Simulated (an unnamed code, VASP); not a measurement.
Two plane-wave programs on OsRh

```xyz
2
Lattice="2.9943 0.0000 0.0000 0.0000 2.9943 0.0000 0.0000 0.0000 2.9943" Properties=species:S:1:pos:R:3 pbc="T T T"
Os    0.0000    0.0000    0.0000
Rh    1.4972    1.4972    1.4972
```

Alike in both runs: task relaxation of cell and atoms; functional PBE; k mesh 6 × 6 × 6; occupations gaussian, width 0.1 eV; no spin polarisation.

|  | VASP | unnamed code |
| --- | --- | --- |
| version | VASP 6.6.1 | unnamed code |
| potentials or method | VASP PAW PBE potentials, release 64 (Os, Rh_pv) | scalar-relativistic, plane waves, PAW |
| plane-wave cutoff (eV) | 600 | 420 |
| valence electrons in the cell | 23 | 33 |

|  | VASP | unnamed code | unnamed code less VASP |
| --- | --- | --- | --- |
| gap on the k mesh at the Fermi level, each at its own relaxed structure (eV) | none | none | - |
| relaxed volume (Å³/atom) | 14.56 | 14.55 | -0.016 |
| relaxed length of the cell vector where the two differ most in proportion (Å) | 3.077 | 3.076 | -0.0012 |

A gap of «none» marks a metal or a gap that the smearing closes. VASP's potentials hold 23 valence electrons a cell and the unnamed code's 33, so a difference there can come from the potentials and not from the codes.

Spin-orbit coupling is off throughout.

Time and hardware:

- unnamed code: 2.8 s of wall time on 1 thread of an Intel Xeon 6975P-C (Granite Rapids), started by `dft run input.yaml --threads 1 --pin off --max-ram 2560MiB --backend cpu --events-out ev --progress --plain --runs-dir out`.

Each run was timed once on a shared host, so it is rough. The unnamed code's time covers its whole relaxation, of 5 steps. The unnamed code was a development build. These times show the scale of the cost.
